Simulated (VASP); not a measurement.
ZnSe4: single point with PBE

The system is ZnSe4.

```
Zn Se
1.0
     3.60669   -3.97721    0.00000
     3.60669    3.97721    0.00000
     0.00000    0.00000    3.77777
Zn Se
1 4
Direct
  0.50000 0.50000 0.50000
  0.82512 0.17488 0.50000
  0.24431 0.24431 0.00000
  0.75569 0.75569 0.00000
  0.17488 0.82512 0.50000
```

The cell was generated, and may not be a known phase.

```
Program                : VASP 6.6.1
Task                   : single point
Functional             : PBE
Potentials or basis    : VASP PAW PBE potentials, release 64 (Zn, Se)
Cutoff                 : 500 eV
k mesh                 : 3 × 3 × 5
Occupations            : gaussian, width 0.2 eV
Spin                   : no spin polarisation
Dipole correction      : no
Further INCAR settings : ALGO = Normal; EDIFF = 1e-06; NBANDS = 26
```

| Quantity | Value |
| --- | --- |
| Pressure | 0.3 GPa |
| Largest force | 0.008 eV/Å |
| Band gap on the k mesh | zero (bands 18 and 19 overlap by 2.15 eV) |

Forces on the atoms (eV/Å):
```
Zn   0.000  0.000  0.000
Se   0.000  0.000  0.000
Se  -0.008  0.000  0.000
Se   0.008  0.000  0.000
Se   0.000  0.000  0.000
```

Stress tensor (GPa, compression positive):
```
-0.34  0.00  0.00
 0.00  0.42  0.00
 0.00  0.00  0.68
```

Levels at points of the mesh, in eV from the Fermi level:
```csv
k point,band 15,band 16,band 17,band 18,band 19,band 20,band 21,band 22
"(0.00, 0.00, 0.00)",-1.00,-0.76,-0.34,1.02,1.10,1.33,1.40,2.70
```

It took 32 s on 1 thread of Intel Xeon 8481C, on a shared host, peak memory 0.2 GiB.

Caveat: the k points lie up to 0.39 Å⁻¹ apart, too coarse for converged energies and pressures of a metal.
